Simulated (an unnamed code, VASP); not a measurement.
## One calculation of ZrB2, two programs

```xyz
3
Lattice="3.1672 0.0000 0.0000 -1.5836 2.7429 0.0000 0.0000 0.0000 3.5516" Properties=species:S:1:pos:R:3 pbc="T T T"
Zr    0.0000    0.0000    0.0000
B     0.0000    1.8286    1.7758
B     1.5836    0.9143    1.7758
```

Alike in both runs: functional r2SCAN; k mesh 18 × 18 × 12; occupations gaussian, width 0.1 eV; no spin polarisation.

The unnamed code relaxed the structure, and its values are those at the end. VASP's run is a single point on that final structure, the one shown.

|  | VASP | unnamed code |
| --- | --- | --- |
| version | VASP 6.6.1 | unnamed code |
| potentials or method | VASP PAW PBE potentials, release 64 (Zr_sv, B) | scalar-relativistic, plane waves, PAW |
| plane-wave cutoff (eV) | 520 | 500 |
| valence electrons in the cell | 18 | 18 |

|  | VASP | unnamed code | unnamed code less VASP |
| --- | --- | --- | --- |
| gap on the k mesh at the Fermi level (eV) | none | none | - |
| pressure (GPa) | 0.1 | 0.0 | -0.09 |

VASP's potentials were made for PBE, not for r2SCAN. A gap of «none» marks a metal or a gap that the smearing closes.

How long it took:

|  | unnamed code | VASP |
| --- | --- | --- |
| wall time | 8 s | not given |
| run on | 8 threads | 1 core |
| processor | Arm Neoverse V1 | Intel Xeon 6975P-C (Granite Rapids) |
| launch command | `dft run input.yaml --threads 8 --pin off --max-ram 20480MiB --backend cpu --events-out ev --progress --plain --runs-dir out` | `mpirun -np 1 vasp_std > vasp.out` |

Each time is that of a single run on a shared host, so it is rough. The unnamed code's time covers its whole relaxation, of 4 steps. The unnamed code was a development build.
